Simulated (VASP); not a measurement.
Input of a VASP 6.6.1 run:

INCAR

```
SYSTEM = TiSi
PREC = Accurate
ENCUT = 400
EDIFF = 1E-6
ISMEAR = 0
SIGMA = 0.1
LREAL = .False.
LASPH = .True.
NELM = 120
ALGO = Normal
ISIF = 2
LWAVE = .False.
LCHARG = .True.
LDIPOL = .True.
IDIPOL = 3
DIPOL = 0.5 0.5 0.500
GGA = PE
LELF = .True.
LVHAR = .True.
LVACPOTAV = .True.
NBANDS = 15
GGA_COMPAT = .False.
NELMDL = -8
```

The input KPOINTS:

```
regular mesh
0
Gamma
  6 6 1
  0 0 0
```

POSCAR

```
TiSi
1.0
    4.5740947900      0.0000000000      0.0000000000
   -2.2870474000      3.9612815300      0.0000000000
    0.0000000000      0.0000000000     14.0000000000
Ti Si
1 1
Direct
    0.0000000000      0.0000000000      0.5000000000
    0.3333333300      0.6666666700      0.5000000000
```

Potentials or basis: VASP PAW PBE potentials, release 64 (Ti_sv, Si).

Launch:

```bash
$ cat potpaw_PBE.64/Ti_sv/POTCAR potpaw_PBE.64/Si/POTCAR > POTCAR
$ mpirun -np 1 vasp_std > vasp.out
```

(1) What does it give for the band gap on the k mesh?

## Answers

(1) 0.46 eV (least direct gap 0.61 eV).

Timing: the PBE single point behind this (2 atoms in its input) needed 51 s of wall time on one MPI rank of Intel Xeon (Emerald Rapids). The host was shared with other jobs, which can slow a run.
